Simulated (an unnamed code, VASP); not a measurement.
**C in VASP and in the unnamed code**

```
C
1.0
     1.24085    0.71641   10.31622
    -1.24085    0.71641   10.31622
     0.00000   -1.43281   10.31622
C
10
Cartesian
  0.0000 0.0000 0.7682
  0.0000 0.0000 30.1804
  0.0000 0.0000 3.3637
  0.0000 0.0000 27.5849
  0.0000 0.0000 4.9012
  0.0000 0.0000 26.0475
  0.0000 0.0000 11.6015
  0.0000 0.0000 19.3471
  0.0000 0.0000 13.1630
  0.0000 0.0000 17.7856
```

Alike in both runs: task single point; functional PBEsol; k mesh 12 × 12 × 12; occupations gaussian, width 0.05 eV; no spin polarisation.

|  | VASP | unnamed code |
| --- | --- | --- |
| version | VASP 6.6.1 | unnamed code |
| potentials or method | VASP PAW PBE potentials, release 64 (C) | scalar-relativistic, plane waves, PAW |
| plane-wave cutoff (eV) | 520 | 520 |
| valence electrons in the cell | 40 | 40 |

VASP gave:

| Quantity | Value |
| --- | --- |
| gap on the k mesh at the Fermi level (eV) | 4.50 |
| least direct gap on the mesh (eV) | 5.27 |
| pressure (GPa) | 10.7 |
| traceless stress, the component that is largest in VASP (GPa) | -8.59 |
| rms of the force components (eV/Å) | 0.034 |

Question: Estimate the unnamed code's values.

Answer: gap on the k mesh at the Fermi level (eV): 4.51; least direct gap on the mesh (eV): 5.28; pressure (GPa): 9.5; traceless stress, the component that is largest in VASP (GPa): -8.50; rms of the force components (eV/Å): 0.030.

VASP's potentials were made for PBE, not for PBEsol, and the unnamed code warns of the same on its side. Atom by atom the forces differ by 0.004 eV/Å (rms over components). The functional is the same, so the differences come from potentials, cutoffs and numerics.

Time and hardware:

- unnamed code: 14 s of wall time on 2 threads of an Arm Neoverse V1, started by `dft run input.yaml --threads 2 --pin off --max-ram 4096MiB --backend cpu --events-out ev --progress --plain --runs-dir out`.

Each time is that of a single run on a host shared with other jobs, which can slow it. A time includes anything else that the run computed. The unnamed code was a development build. These times show the scale of the cost.
